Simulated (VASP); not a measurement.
Write the native input for VASP 6.6.1 that does the following.

| Quantity | Value |
| --- | --- |
| Task | single point |
| Functional | PBEsol |
| Potentials or basis | VASP PAW PBE potentials, release 64 (Ga_d, Sb) |
| Cutoff | 520 eV |
| k mesh | 10 × 10 × 10 |
| Occupations | gaussian, width 0.05 eV |
| Spin | no spin polarisation |
| Dipole correction | no |
| Further INCAR settings | ALGO = Normal; EDIFF = 1e-07; NBANDS = 16 |

The structure of GaSb lies in POSCAR:

```
GaSb
1.0
    0.0000000000      3.0557657297      3.0557657297
    3.0557657297      0.0000000000      3.0557657297
    3.0557657297      3.0557657297      0.0000000000
Ga Sb
1 1
Direct
    0.0130900087     -0.0130900087      0.0130900087
    0.7500000000      0.7500000000      0.7500000000
```

This cell differs from its parent crystal: atom 1 (Ga) moved 0.08 Å along y.

One way to write it, as run:

INCAR

```
SYSTEM = GaSb
  PREC = Accurate
  ENCUT = 520
  EDIFF = 1E-7
  ISMEAR = 0
  SIGMA = 0.05
  LREAL = .FALSE.
  LASPH = .TRUE.
  NELM = 100
  ALGO = Normal
  ISIF = 2
  LWAVE = .FALSE.
  LCHARG = .TRUE.
  GGA = PS
  LELF = .TRUE.
  LVHAR = .TRUE.
  NBANDS = 16
```

KPOINTS

```
regular mesh
0
G
  10 10 10
  0 0 0
```

Potentials or basis: VASP PAW PBE potentials, release 64 (Ga_d, Sb).

Command:

```sh
$ cat potpaw_PBE.64/Ga_d/POTCAR potpaw_PBE.64/Sb/POTCAR > POTCAR
$ mpirun -np 1 vasp_std > vasp.out
```

It gave:

| Item | Value |
| --- | --- |
| Pressure | 0.2 GPa |
| Largest force | 0.635 eV/Å |
| Band gap on the k mesh | 0.19 eV, direct |

Caveat: the cell differs from its parent crystal (atom 1 (Ga) moved 0.08 Å along y); the PAW data sets were made with another functional, which shifts forces and pressure a little; spin-orbit coupling is left out, which moves the levels of the heavy elements.

Run time: 56 s on 1 thread of Intel(R) Xeon(R) 6975P-C (Granite Rapids), with other jobs on the host, peak memory 0.29 GiB.
